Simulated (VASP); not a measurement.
A run of VASP 6.6.1 is set up as follows.

Contents of POSCAR:

```
MoS2
1.0
    3.1838699128      0.0000000000      0.0000000000
   -1.5919349564      2.7573122269      0.0000000000
    0.0000000000      0.0000000000     30.5725179208
Mo S
1 2
Direct
    0.3333333333      0.6666666667      0.2943820337
    0.6666666667      0.3333333333      0.3451609465
    0.6666666667      0.3333333333      0.2436031209
```

File INCAR.step1:

```
SYSTEM = MoS2
PREC = Accurate
ENCUT = 520
ISMEAR = 0
SIGMA = 0.01
LREAL = .FALSE.
LASPH = .TRUE.
NELM = 150
MAGMOM = 0 0 0 0 0 0 0 0 0
LSORBIT = .TRUE.
GGA_COMPAT = .FALSE.
LMAXMIX = 4
LDIPOL = .TRUE.
IDIPOL = 3
DIPOL = 0.5 0.5 0.294
NBANDS = 39
GGA = PE
ALGO = Normal
EDIFF = 1E-4
LWAVE = .TRUE.
LCHARG = .FALSE.
```

Contents of INCAR.step2:

```
SYSTEM = MoS2
PREC = Accurate
ENCUT = 520
EDIFF = 1E-7
ISMEAR = 0
SIGMA = 0.01
LREAL = .FALSE.
LASPH = .TRUE.
NELM = 150
ALGO = Normal
ISIF = 2
LWAVE = .FALSE.
LCHARG = .TRUE.
MAGMOM = 0 0 0 0 0 0 0 0 0
LORBIT = 11
LSORBIT = .TRUE.
GGA_COMPAT = .FALSE.
LORBMOM = .TRUE.
LMAXMIX = 4
LDIPOL = .TRUE.
IDIPOL = 3
DIPOL = 0.5 0.5 0.294
METAGGA = R2SCAN
LMIXTAU = .TRUE.
LVHAR = .TRUE.
LVACPOTAV = .TRUE.
NBANDS = 39
ISTART = 1
```

KPOINTS

```
regular mesh
0
G
  12 12 1
  0 0 0
```

Potentials or basis: VASP PAW PBE potentials, release 64 (Mo_sv, S).

Command:

```console
$ cat potpaw_PBE.64/Mo_sv/POTCAR potpaw_PBE.64/S/POTCAR > POTCAR
$ cp INCAR.step1 INCAR
$ mpirun -np 1 vasp_ncl > vasp.out
$ cp INCAR.step2 INCAR
$ mpirun -np 1 vasp_ncl > vasp.out
```

Problem. Estimate the work function of the upper face.

Solution. 5.99 eV.

Problem. What does it give for the work function of the lower face?

Solution. 5.99 eV.

Problem. Estimate the largest force.

Solution. 0.003 eV/Å.

Forces on the atoms (eV/Å):
```
Mo   0.000  0.000  0.000
S    0.000  0.000  0.003
S    0.000  0.000 -0.003
```

Caveat: the PAW data sets were made with another functional, which shifts forces and pressure a little.

Run time: the r2SCAN single point with spin-orbit coupling behind this (3 atoms in its input) took 2.9 h of wall time on one MPI rank of virtual AMD Turin. The host was shared, so the time is rough.
